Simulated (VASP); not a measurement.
# Li2S (Fm-3m) in VASP: further runs, part 2 of 2

VASP 6.6.1. Earlier steps stand in the parts before.

## Step 4: Single point, PBE (16.26 Å³/atom)

This run uses another cell than the first one, of 16.26 Å³/atom.

The input, INCAR:

```
ALGO = Normal
EDIFF = 1E-6
ENCUT = 750
GGA = PE
GGA_COMPAT = F
ISIF = 2
ISMEAR = -1
LASPH = T
LCHARG = F
LREAL = F
LWAVE = F
NBANDS = 13
NELM = 120
PREC = Accurate
SIGMA = 0.05
```

The input, KPOINTS:

```
k-points
0
Gamma
  8 8 8
```

The input, POSCAR:

```
Li2S
1.0
    0.0000000000      2.9002886734      2.9002886734
    2.9002886734      0.0000000000      2.9002886734
    2.9002886734      2.9002886734      0.0000000000
S Li
1 2
Direct
    0.0000000000      0.0000000000      0.0000000000
    0.7500000000      0.7500000000      0.7500000000
    0.2500000000      0.2500000000      0.2500000000
```

Potentials or basis: VASP PAW PBE potentials, release 64 (S, Li_sv).

On the command line:

```
$ cat potpaw_PBE.64/S/POTCAR potpaw_PBE.64/Li_sv/POTCAR > POTCAR
$ mpirun -np 1 vasp_std > vasp.out
```

OUTCAR:

```text
EDIFF = 1E-6
   ENCUT = 750
   GGA = PE
   ISIF = 2
   ISMEAR = -1
   LASPH = T
   LREAL = F
   NELM = 120
   PREC = Accurate

 ion  position               nearest neighbor table
   1  0.000  0.000  0.000-   2 2.51   2 2.51   2 2.51   3 2.51   3 2.51   3 2.51   3 2.51   2 2.51

   2  0.750  0.750  0.750-   1 2.51   1 2.51   1 2.51   1 2.51
   3  0.250  0.250  0.250-   1 2.51   1 2.51   1 2.51   1 2.51

  LATTYP: Found a face centered cubic cell.
 ALAT       =     5.8005773468

  Lattice vectors:

 A1 = (   0.0000000000,   2.9002886734,   2.9002886734)
 A2 = (   2.9002886734,   0.0000000000,   2.9002886734)
 A3 = (   2.9002886734,   2.9002886734,   0.0000000000)

Analysis of symmetry for initial positions (statically):
=====================================================================
 Subroutine PRICEL returns:
 Original cell was already a primitive cell.

 Routine SETGRP: Setting up the symmetry group for a
 face centered cubic supercell.

 Subroutine GETGRP returns: Found 48 space group operations
 (whereof 48 operations were pure point group operations)
 out of a pool of 48 trial point group operations.

The static configuration has the point symmetry O_h .

Analysis of symmetry for dynamics (positions and initial velocities):
=====================================================================
 Subroutine PRICEL returns:
 Original cell was already a primitive cell.

 Routine SETGRP: Setting up the symmetry group for a
 face centered cubic supercell.

 Subroutine GETGRP returns: Found 48 space group operations
 (whereof 48 operations were pure point group operations)
 out of a pool of 48 trial point group operations.

The dynamic configuration has the point symmetry O_h .

 Subroutine INISYM returns: Found 48 space group operations
 (whereof 48 operations are pure point group operations),
 and found     1 'primitive' translations

----------------------------------------------------------------------------------------

                                     Primitive cell

  volume of cell :      48.7926

  direct lattice vectors                    reciprocal lattice vectors
     0.000000000  2.900288673  2.900288673    -0.172396632  0.172396632  0.172396632
     2.900288673  0.000000000  2.900288673     0.172396632 -0.172396632  0.172396632
     2.900288673  2.900288673  0.000000000     0.172396632  0.172396632 -0.172396632

  length of vectors
     4.101627577  4.101627577  4.101627577     0.298599726  0.298599726  0.298599726

  position of ions in fractional coordinates (direct lattice)
     0.000000000  0.000000000  0.000000000
     0.750000000  0.750000000  0.750000000
     0.250000000  0.250000000  0.250000000

  ion indices of the primitive-cell ions
   primitive index   ion index
                 1           1
                 2           2
                 3           3

----------------------------------------------------------------------------------------

 KPOINTS: k-points

Automatic generation of k-mesh.
 Grid dimensions read from file:
 generate k-points for:    8    8    8

 Generating k-lattice:

  Cartesian coordinates                     Fractional coordinates (reciprocal lattice)
    -0.021549579  0.021549579  0.021549579     0.125000000  0.000000000  0.000000000
     0.021549579 -0.021549579  0.021549579     0.000000000  0.125000000  0.000000000
     0.021549579  0.021549579 -0.021549579     0.000000000  0.000000000  0.125000000

  Length of vectors
     0.037324966  0.037324966  0.037324966

  Shift w.r.t. Gamma in fractional coordinates (k-lattice)
     0.000000000  0.000000000  0.000000000

 Subroutine IBZKPT returns following result:
 ===========================================

 Found     29 irreducible k-points:

 Following reciprocal coordinates:
            Coordinates               Weight
  0.000000  0.000000  0.000000      1.000000
  0.125000  0.000000  0.000000      8.000000
  0.250000  0.000000  0.000000      8.000000
  0.375000  0.000000  0.000000      8.000000
  0.500000  0.000000  0.000000      4.000000
  0.125000  0.125000  0.000000      6.000000
[... 16 lines left out ...]
  0.500000  0.250000  0.125000     48.000000
 -0.375000  0.250000  0.125000     24.000000
 [... further k-points ...]
   k-points           NKPTS =     29   k-points in BZ     NKDIM =     29   number of bands    NBANDS=     13
   number of dos      NEDOS =    301   number of ions     NIONS =      3
   total plane-waves  NPLWV =  64000
   dimension x,y,z NGX =    40 NGY =   40 NGZ =   40
   dimension x,y,z NGXF=    80 NGYF=   80 NGZF=   80
   ions per type =               1   2
   NGX,Y,Z   is equivalent  to a cutoff of  16.21, 16.21, 16.21 a.u.
   NGXF,Y,Z  is equivalent  to a cutoff of  32.43, 32.43, 32.43 a.u.
 SYSTEM =  unknown system
   PREC   = accura    normal or accurate (medium, high low for compatibility)
   ISTART =      0    job   : 0-new  1-cont  2-samecut
   ICHARG =      2    charge: 1-file 2-atom 10-const
   ISPIN  =      1    spin polarized calculation?
   LNONCOLLINEAR =      F non collinear calculations
   LSORBIT =      F    spin-orbit coupling
   LASPH  =      T    aspherical Exc in radial PAW
   ENCUT  =  750.0 eV  55.12 Ry    7.42 a.u.   9.16  9.16  9.16*2*pi/ulx,y,z
   NELM   =    120;   NELMIN=  2; NELMDL= -5     # of ELM steps
   EDIFF  = 0.1E-05   stopping-criterion for ELM
   LREAL  =      F    real-space projection
   EDIFFG = 0.1E-04   stopping-criterion for IOM
   NSW    =      0    number of steps for IOM
   IBRION =     -1    ionic relax: 0-MD 1-quasi-New 2-CG
   NFREE  =      0    steps in history (QN), initial steepest desc. (CG)
   ISIF   =      2    stress and relaxation
   ISYM   =      2    0-nonsym 1-usesym 2-fastsym
   POTIM  = 0.5000    time-step for ionic-motion
   TEBEG  =    0.0;   TEEND  =   0.0 temperature during run
   PSTRESS=    0.0 pullay stress
   NELECT =      12.0000    total number of electrons
   NUPDOWN=      -1.0000    fix difference up-down
   EMIN   =  10.00;   EMAX   =-10.00  energy-range for DOS
   EFERMI =   0.00;   METHOD = LEGACY
   ISMEAR =    -1;   SIGMA  =   0.05  broadening in eV -4-tet -1-fermi 0-gaus
   EFERMI_NEDOS =   21; number of points for ismear=-14 and -15
   IALGO  =     38    algorithm
   IMIX   =      4    mixing-type and parameters
     AMIX     =   0.40;   BMIX     =  1.00
     AMIX_MAG =   1.60;   BMIX_MAG =  1.00
  volume/ion in A,a.u.               =      16.26       109.76
  Fermi-wavevector in a.u.,A,eV,Ry     =   1.025693  1.938279 14.313954  1.052046
  Thomas-Fermi vector in A             =   2.159547
   LORBIT       =      0    0 simple, 1 ext, 2 COOP (PROOUT), +10 PAW based schemes
   GGA     = PE    functional components
   LHFCALC =     F    Hartree Fock is set to
   AEXX    =    0.0000 exact exchange contribution
   IVDW    =     0    specifies the selected vdW correction
   LEPSILON=     F    determine dielectric tensor
   LRPA    =     F    only Hartree local field effects (RPA)
 non-spin polarized calculation
  energy-cutoff  :      750.00
  volume of cell :       48.79
 maximum number of plane-waves:      2285
 NGX is ok and might be reduce to    40
   NGX = 19   NGY = 19   NGZ = 19

 number of electron      11.9999997 magnetization

 Free energy of the ion-electron system (eV)
  ---------------------------------------------------
  ext. energy  EPLUGINS =         0.00000000
  ---------------------------------------------------
  free energy    TOTEN  =       -11.98061526 eV

  energy without entropy =      -11.98061526  energy(sigma->0) =      -11.98061526

 E-fermi :   2.2281     XC(G=0):  -8.3089

 val. band max:        1.1478300841   @ k =   0.0000   0.0000   0.0000
 cond. band min:       4.5631553000   @ k =   0.5000   0.5000   0.0000
 fundamental gap:      3.4153252159
 Fermi energy:         2.2281491740

 k-point     1 :       0.0000    0.0000    0.0000
  band No.  band energies     occupation
      1     -43.1301      2.00000
      2     -43.0956      2.00000
      3      -9.7399      2.00000
      4       1.1478      2.00000
      5       1.1478      2.00000
      6       1.1478      2.00000
      7       5.1472      0.00000
      8       7.3458      0.00000
      9       7.3458      0.00000
     10       7.3458      0.00000
     11      12.1844      0.00000
     12      12.1844      0.00000
     13      13.2993      0.00000
[... 354 lines left out ...]
  band No.  band energies     occupation
      1     -43.1122      2.00000
      2     -43.1122      2.00000
      3      -9.2867      2.00000
      4      -1.2733      2.00000
      5      -0.0198      2.00000
      6       0.3116      2.00000
      7       6.9432      0.00000
      8       7.6011      0.00000
      9       9.3124      0.00000
     10       9.8979      0.00000
     11      11.2423      0.00000
     12      12.4894      0.00000
     13      14.2330      0.00000

 [... further k-points ...]
[... 5 lines left out ...]
  --------------------------------------------------------------------------------------
  -------------------------------------------------------------------------------------
  Total       -0.6256366     -0.6256366     -0.6256366     -0.0000000      0.0000000     -0.0000000
  in kB      -20.5437177    -20.5437177    -20.5437177     -0.0000000      0.0000000     -0.0000000
  external PRESSURE =     -20.5437177 kB  Pullay stress =       0.0000000 kB

 VOLUME and BASIS-vectors are now :
 -----------------------------------------------------------------------------
  energy-cutoff  :      750.00
  volume of cell :       48.79
      direct lattice vectors                 reciprocal lattice vectors
     0.000000000  2.900288673  2.900288673    -0.172396632  0.172396632  0.172396632
     2.900288673  0.000000000  2.900288673     0.172396632 -0.172396632  0.172396632
     2.900288673  2.900288673  0.000000000     0.172396632  0.172396632 -0.172396632

 POSITION                                       TOTAL-FORCE (eV/Angst)
 -----------------------------------------------------------------------------------
      0.00000      0.00000      0.00000         0.000000      0.000000      0.000000
      4.35043      4.35043      4.35043        -0.000000     -0.000000     -0.000000
      1.45014      1.45014      1.45014         0.000000      0.000000      0.000000
 -----------------------------------------------------------------------------------
    total drift:                                0.000000     -0.000000      0.000000

  FREE ENERGIE OF THE ION-ELECTRON SYSTEM (eV)
  ---------------------------------------------------
  free  energy   TOTEN  =       -11.9806152596 eV

  energy  without entropy=      -11.9806152596  energy(sigma->0) =      -11.98061526
```

OSZICAR:

```text
N       E                     dE             d eps       ncg     rms          rms(c)
DAV:   1     0.584652590270E+02    0.58465E+02   -0.63252E+03   754   0.113E+03
DAV:   2    -0.378483089393E+01   -0.62250E+02   -0.58254E+02   905   0.231E+02
DAV:   3    -0.120748546507E+02   -0.82900E+01   -0.82411E+01  1436   0.536E+01
DAV:   4    -0.122822122346E+02   -0.20736E+00   -0.20728E+00   970   0.118E+01
DAV:   5    -0.122913422802E+02   -0.91300E-02   -0.91296E-02  1213   0.177E+00    0.377E+00
DAV:   6    -0.119832419908E+02    0.30810E+00   -0.54324E-01   908   0.289E+00    0.279E+00
DAV:   7    -0.119689913084E+02    0.14251E-01   -0.13491E-01  1057   0.164E+00    0.175E+00
DAV:   8    -0.119810192441E+02   -0.12028E-01   -0.30680E-02   969   0.969E-01    0.781E-01
DAV:   9    -0.119804201887E+02    0.59906E-03   -0.98998E-04  1011   0.191E-01    0.499E-01
DAV:  10    -0.119806713743E+02   -0.25119E-03   -0.20566E-03   849   0.215E-01    0.312E-01
DAV:  11    -0.119806151577E+02    0.56217E-04   -0.15209E-04  1032   0.737E-02    0.116E-01
DAV:  12    -0.119806152596E+02   -0.10186E-06   -0.46599E-06  1017   0.155E-02
   1 F= -.11980615E+02 E0= -.11980615E+02  d E =-.159072E-10
```

Run time: 42 s. Hardware: 1 thread of AMD EPYC 7R43 (Zen 3), shared host; peak memory 0.2 GiB.

Results:

| Item | Value |
| --- | --- |
| Free energy | -11.9806 eV |
| Pressure | -2.1 GPa |
| Band gap on the k mesh | 3.42 eV (least direct gap 4.00 eV) |

A k mesh can miss the band edges.

## Step 5: The runs side by side

```tsv
cell	gap on the mesh (eV)	pressure (GPa)
a = 3.941 Å, angles 60.0°, 3 atoms	3.34	3.2
a = 4.049 Å, angles 60.0°, 3 atoms	3.40	-0.7
a = 4.102 Å, angles 60.0°, 3 atoms	3.42	-2.1
```

Alike in all rows: task single point; level PBE; potentials or basis VASP PAW PBE potentials, release 64 (S, Li_sv); no spin polarisation; k mesh 8 × 8 × 8; cutoff (eV) 750; smearing fermi-dirac 0.05 eV.

Caveats: the cell stands under pressure (at least some runs).

Absolute energies hang on the potentials; compare differences alone.
